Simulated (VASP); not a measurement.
# MgS (Niningerite) (Fm-3m) in VASP: a series of runs

Aim: see how the results for MgS (Niningerite) move with the level of theory and the settings. Levels: PBEsol, LDA. Tasks: dielectric tensor, elastic constants, vibrations by perturbation theory.

All numbers are computed with VASP 6.6.1; they aren't measurements. Logs are shortened: lines on timing, memory, paths and dates and some standing lists are left out, and cuts for length are marked.

## Step 1: The cell of the first run

Symmetry: Fm-3m, No. 225, cubic system. Conventional cell: a = 5.203 Å, b = 5.203 Å, c = 5.203 Å, α = 90.00°, β = 90.00°, γ = 90.00°. Within 3.4 Å of S (site symmetry m-3m) lie 6 Mg at 2.60 Å. Mg (site symmetry m-3m) has 6 S at 2.60 Å within 3.4 Å.

## Step 2: Dielectric tensor, PBEsol

The input, INCAR:

```
SYSTEM = MgS
PREC = Accurate
ENCUT = 520
EDIFF = 1E-8
ISMEAR = 0
SIGMA = 0.01
LREAL = .FALSE.
LASPH = .TRUE.
NELM = 60
ALGO = Normal
ISIF = 2
LWAVE = .FALSE.
LCHARG = .FALSE.
GGA = PS
LEPSILON = .TRUE.
```

The input, KPOINTS:

```
Automatic mesh
0
G
  8 8 8
  0 0 0
```

The input, POSCAR:

```
MgS
1.0
    0.0000000000      2.6016500000      2.6016500000
    2.6016500000      0.0000000000      2.6016500000
    2.6016500000      2.6016500000      0.0000000000
S Mg
1 1
Direct
    0.5000000000      0.5000000000      0.5000000000
    0.0000000000      0.0000000000      0.0000000000
```

Potentials or basis: VASP PAW PBE potentials, release 64 (S, Mg).

On the command line:

```sh
cat potpaw_PBE.64/S/POTCAR potpaw_PBE.64/Mg/POTCAR > POTCAR
mpirun -np 1 vasp_std > vasp.out
```

OUTCAR:

```text
SYSTEM = MgS
   PREC = Accurate
   ENCUT = 520
   EDIFF = 1E-8
   ISMEAR = 0
   LREAL = .FALSE.
   LASPH = .TRUE.
   NELM = 60
   ISIF = 2
   GGA = PS
   LEPSILON = .TRUE.

 ion  position               nearest neighbor table
   1  0.500  0.500  0.500-   2 2.60   2 2.60   2 2.60   2 2.60   2 2.60   2 2.60
   2  0.000  0.000  0.000-   1 2.60   1 2.60   1 2.60   1 2.60   1 2.60   1 2.60

  LATTYP: Found a face centered cubic cell.
 ALAT       =     5.2033000000

  Lattice vectors:

 A1 = (   0.0000000000,   2.6016500000,   2.6016500000)
 A2 = (   2.6016500000,   0.0000000000,   2.6016500000)
 A3 = (   2.6016500000,   2.6016500000,   0.0000000000)

Analysis of symmetry for initial positions (statically):
[... 33 lines left out ...]
                                     Primitive cell

  volume of cell :      35.2190

  direct lattice vectors                    reciprocal lattice vectors
     0.000000000  2.601650000  2.601650000    -0.192185728  0.192185728  0.192185728
     2.601650000  0.000000000  2.601650000     0.192185728 -0.192185728  0.192185728
     2.601650000  2.601650000  0.000000000     0.192185728  0.192185728 -0.192185728

  length of vectors
     3.679288715  3.679288715  3.679288715     0.332875446  0.332875446  0.332875446

  position of ions in fractional coordinates (direct lattice)
[... 8 lines left out ...]
----------------------------------------------------------------------------------------

 KPOINTS: Automatic mesh

Automatic generation of k-mesh.
 Grid dimensions read from file:
 generate k-points for:    8    8    8

 Generating k-lattice:

  Cartesian coordinates                     Fractional coordinates (reciprocal lattice)
    -0.024023216  0.024023216  0.024023216     0.125000000  0.000000000  0.000000000
     0.024023216 -0.024023216  0.024023216     0.000000000  0.125000000  0.000000000
     0.024023216  0.024023216 -0.024023216     0.000000000  0.000000000  0.125000000

  Length of vectors
     0.041609431  0.041609431  0.041609431

  Shift w.r.t. Gamma in fractional coordinates (k-lattice)
     0.000000000  0.000000000  0.000000000
[... 376 lines left out ...]
  energy-cutoff  :      520.00
  volume of cell :       35.22
      direct lattice vectors                 reciprocal lattice vectors
     0.000000000  2.601650000  2.601650000    -0.192185728  0.192185728  0.192185728
     2.601650000  0.000000000  2.601650000     0.192185728 -0.192185728  0.192185728
     2.601650000  2.601650000  0.000000000     0.192185728  0.192185728 -0.192185728

 POSITION                                       TOTAL-FORCE (eV/Angst)
 -----------------------------------------------------------------------------------
      2.60165      2.60165      2.60165        -0.000000     -0.000000      0.000000
      0.00000      0.00000      0.00000         0.000000      0.000000     -0.000000
 -----------------------------------------------------------------------------------
    total drift:                                0.000000      0.000000      0.000000

  FREE ENERGIE OF THE ION-ELECTRON SYSTEM (eV)
  ---------------------------------------------------
  free  energy   TOTEN  =        -9.0733495991 eV

  energy  without entropy=       -9.0733495991  energy(sigma->0) =       -9.07334960

 HEAD OF MICROSCOPIC STATIC DIELECTRIC TENSOR (INDEPENDENT PARTICLE, excluding Hartree and local field effects)
 ------------------------------------------------------
           6.108769    -0.000000    -0.000000
          -0.000000     6.108769    -0.000000
           0.000000     0.000000     6.108769
 ------------------------------------------------------

 Free energy of the ion-electron system (eV)
  ---------------------------------------------------
  ---------------------------------------------------
  free energy    TOTEN  =        -0.48073723 eV

  energy without entropy =       -0.48073723

------------------------ aborting loop because EDIFF is reached ----------------------------------------

--------------------------------------- Ionic step        2  -------------------------------------------

------------------------ aborting loop because EDIFF is reached ----------------------------------------

--------------------------------------- Ionic step        3  -------------------------------------------

 Free energy of the ion-electron system (eV)
  ---------------------------------------------------
  ---------------------------------------------------
  free energy    TOTEN  =        -0.48073723 eV

  energy without entropy =       -0.48073723

------------------------ aborting loop because EDIFF is reached ----------------------------------------

 PIEZOELECTRIC TENSOR FIELD DIRECTION 3  (e Angst)
 -----------------------------------------------------------------------------
     0.00010  0.00000 -0.00000           (  0.00001  0.00000 -0.00000)
     0.00000  0.00010 -0.00000           (  0.00000  0.00001  0.00000)
    -0.00000  0.00000 -0.00164           ( -0.00000  0.00000  0.00000)

 PIEZOELECTRIC TENSOR FIELD DIRECTION 3  (C/m^2)
 -----------------------------------------------------------------------------
     0.00004  0.00000 -0.00000
     0.00000  0.00004 -0.00000
    -0.00000  0.00000 -0.00074

 MACROSCOPIC STATIC DIELECTRIC TENSOR (including local field effects in DFT)
 ------------------------------------------------------
           5.521242    -0.000000     0.000000
           0.000000     5.521242    -0.000000
          -0.000000     0.000000     5.521242
 ------------------------------------------------------

 PIEZOELECTRIC TENSOR (including local field effects)  for field in x, y, z        (e  Angst)
          XX          YY          ZZ          XY          YZ          ZX
  --------------------------------------------------------------------------------
  x     0.00000     0.00000     0.00000     0.00000     0.00000     0.00000
  y     0.00000     0.00000     0.00000     0.00000     0.00000     0.00000
  z     0.00000     0.00000     0.00000     0.00000     0.00000     0.00000

 PIEZOELECTRIC TENSOR (including local field effects)  for field in x, y, z        (C/m^2)
          XX          YY          ZZ          XY          YZ          ZX
  --------------------------------------------------------------------------------
  x     0.00000     0.00000     0.00000     0.00000     0.00000     0.00000
  y     0.00000     0.00000     0.00000     0.00000     0.00000     0.00000
  z     0.00000     0.00000     0.00000     0.00000     0.00000     0.00000

 BORN EFFECTIVE CHARGES (including local field effects) (in |e|, cummulative output)
 ---------------------------------------------------------------------------------
 ion    1
    1    -2.32082    -0.00000     0.00000
    2    -0.00000    -2.32082     0.00000
    3     0.00000     0.00000    -2.32082
 ion    2
    1     2.32082     0.00000    -0.00000
    2     0.00000     2.32082    -0.00000
    3    -0.00000    -0.00000     2.32082
```

OSZICAR:

```text
N       E                     dE             d eps       ncg     rms          rms(c)
DAV:   1     0.225662155673E+02    0.22566E+02   -0.37640E+03   472   0.822E+02
DAV:   2    -0.834314047536E+01   -0.30909E+02   -0.28675E+02   640   0.106E+02
[... 12 lines left out ...]
RMM:   7    -0.480589058827E+00   -0.12491E-03   -0.57727E-05  1514   0.447E-02    0.103E-02
RMM:   8    -0.480733172708E+00   -0.14411E-03   -0.33927E-06  1539   0.137E-02    0.448E-03
RMM:   9    -0.480714195632E+00    0.18977E-04    0.20282E-06  1654   0.241E-03    0.882E-04
RMM:  10    -0.480736881552E+00   -0.22686E-04   -0.40538E-07  1627   0.554E-04    0.323E-04
RMM:  11    -0.480736350870E+00    0.53068E-06   -0.98268E-08  1556   0.175E-04    0.129E-04
RMM:  12    -0.480737173451E+00   -0.82258E-06   -0.37311E-07   802   0.575E-05    0.242E-05
RMM:  13    -0.480737226855E+00   -0.53404E-07   -0.73195E-09   335   0.452E-05    0.996E-06
```

Run time: 81 s. Hardware: 1 thread of Intel Xeon Platinum 8488C (Sapphire Rapids), shared host; peak memory 0.19 GiB.

What came out:

```yaml
Band_gap_on_the_k_mesh: 2.70 eV, indirect (least direct gap 3.59 eV)
Electronic_dielectric_tensor_diagonal: 5.52
Born_charges_mean_of_the_diagonal: S -2.32; Mg +2.32 e
```

Electronic dielectric tensor:
```
5.52 0.00 0.00
0.00 5.52 0.00
0.00 0.00 5.52
```

Born effective charge tensors (e):
atom 1, S
```
-2.32  0.00  0.00
 0.00 -2.32  0.00
 0.00  0.00 -2.32
```
atom 2, Mg
```
2.32 0.00 0.00
0.00 2.32 0.00
0.00 0.00 2.32
```

Caveat: the PAW data sets were made with another functional, which shifts forces and pressure a little. A k mesh can miss the band edges.

## Step 3: Elastic constants, PBEsol

The input, INCAR:

```
  PREC = Accurate
  ENCUT = 600
  EDIFF = 1E-8
  ISMEAR = 0
  SIGMA = 0.01
  LREAL = F
  LASPH = T
  NELM = 100
  ALGO = Normal
  ISIF = 3
  LWAVE = F
  LCHARG = F
  GGA = PS
  IBRION = 6
  NFREE = 2
  POTIM = 0.015
  NSW = 1
```

The input, KPOINTS:

```
regular mesh
0
Gamma
  8 8 8
```

POSCAR is that of step 2.

Potentials or basis: VASP PAW PBE potentials, release 64 (S, Mg).

On the command line:

```sh
cat potpaw_PBE.64/S/POTCAR potpaw_PBE.64/Mg/POTCAR > POTCAR
mpirun -np 1 vasp_std > vasp.out
```

OUTCAR:

```text
PREC = Accurate
   ENCUT = 600
   EDIFF = 1E-8
   ISMEAR = 0
   LREAL = F
   LASPH = T
   NELM = 100
   ISIF = 3
   GGA = PS
   IBRION = 6
   NFREE = 2
   POTIM = 0.015
   NSW = 1

 ion  position               nearest neighbor table
   1  0.500  0.500  0.500-   2 2.60   2 2.60   2 2.60   2 2.60   2 2.60   2 2.60
   2  0.000  0.000  0.000-   1 2.60   1 2.60   1 2.60   1 2.60   1 2.60   1 2.60

[... 714 lines left out ...]
      2.601650  2.601650  2.601650    -0.656631    0.000000    0.000000
      0.000000  0.000000  0.000000     0.754212   -0.000000    0.000000
[... 21 lines left out ...]
   6 f/i=    0.000019 THz     0.000118 2PiTHz    0.000628 cm-1     0.000078 meV
             X         Y         Z           dx          dy          dz
      2.601650  2.601650  2.601650    -0.012169    0.315448   -0.684967
      0.000000  0.000000  0.000000    -0.010595    0.274635   -0.596345

--------------------------------------------------------------------------------------------------------

 ELASTIC MODULI CONTR FROM IONIC RELAXATION (kBar)
 Direction    XX          YY          ZZ          XY          YZ          ZX
 --------------------------------------------------------------------------------
 XX           0.0000      0.0000      0.0000      0.0000      0.0000      0.0000
 YY           0.0000      0.0000      0.0000      0.0000      0.0000      0.0000
 ZZ           0.0000      0.0000      0.0000      0.0000      0.0000      0.0000
 XY           0.0000      0.0000      0.0000      0.0000      0.0000      0.0000
 YZ           0.0000      0.0000      0.0000      0.0000      0.0000      0.0000
 ZX           0.0000      0.0000      0.0000      0.0000      0.0000      0.0000
 --------------------------------------------------------------------------------

 TOTAL ELASTIC MODULI (kBar)
 Direction    XX          YY          ZZ          XY          YZ          ZX
 --------------------------------------------------------------------------------
 XX        1453.9613    409.0215    409.0215      0.0000      0.0000     -0.0000
 YY         409.0215   1453.9613    409.0215      0.0000      0.0000     -0.0000
 ZZ         409.0215    409.0215   1453.9613      0.0000      0.0000      0.0000
 XY           0.0000      0.0000      0.0000    536.3164      0.0000      0.0000
 YZ           0.0000      0.0000      0.0000      0.0000    536.3164     -0.0000
 ZX          -0.0000     -0.0000      0.0000      0.0000     -0.0000    536.3164
 --------------------------------------------------------------------------------
```

stdout:

```text
POSCAR found type information on POSCAR S Mg
 POSCAR found :  2 types and       2 ions
 scaLAPACK will be used
 -----------------------------------------------------------------------------
|                                                                             |
|                                                                             |
|     You enforced a specific xc type in the INCAR file but a different       |
|     I HOPE YOU KNOW WHAT YOU ARE DOING!                                     |
|                                                                             |
[... 33 lines left out ...]
 Finite differences progress:
 bond charge predicted
 Finite differences progress:
 bond charge predicted
 Finite differences progress:
 bond charge predicted
 Finite differences progress:
 bond charge predicted
 Finite differences progress:
 bond charge predicted
 Finite differences progress:
```

Run time: 3.9 min. Hardware: 1 thread of Intel Xeon Platinum 8488C (Sapphire Rapids), shared host; peak memory 0.26 GiB.

What came out:

```yaml
Elastic_constants_C11_C12_C44: 144, 40, 54 GPa
Voigt_bulk_modulus: 75 GPa
Highest_phonon_frequency_at_Γ_LO-TO_splitting_left_out: 234 cm⁻¹
```

Phonon frequencies in cm⁻¹ (negative: imaginary):
```csv
q point,frequencies
"(0.000, 0.000, 0.000)",0 0 0 234 234 234
```

Elastic tensor in Voigt notation (GPa, in the Cartesian axes of the cell as first typed):
```
144  40  40   0   0   0
 40 144  40   0   0   0
 40  40 144   0   0   0
  0   0   0  54   0   0
  0   0   0   0  54   0
  0   0   0   0   0  54
```

Clamped-ion elastic tensor (GPa):
```
144  40  40   0   0   0
 40 144  40   0   0   0
 40  40 144   0   0   0
  0   0   0  54   0   0
  0   0   0   0  54   0
  0   0   0   0   0  54
```

Note on the elastic constants: the cell is under a tension of 1.1 GPa (a pressure of −1.1 GPa), the mean of the first three numbers on the first "in kB" line of OUTCAR. VASP's IBRION = 6 tables leave the pressure out of the nine constants of the upper-left block (C11, C12, …, C33). This is a convention, and it matters only for a stressed cell: the moduli and the test of stability need the slopes of stress against strain, which include it. So 1.1 GPa was taken from those nine, and the others, such as C44, are unchanged. That makes C11 144 GPa in place of 145, and the Voigt bulk modulus 75 GPa in place of 76. The table in the OUTCAR excerpt is as VASP printed it.

Caveat: the cell is under stress, which shifts elastic constants; the PAW data sets were made with another functional, which shifts forces and pressure a little.

(Part 1 of 2 ends here.)
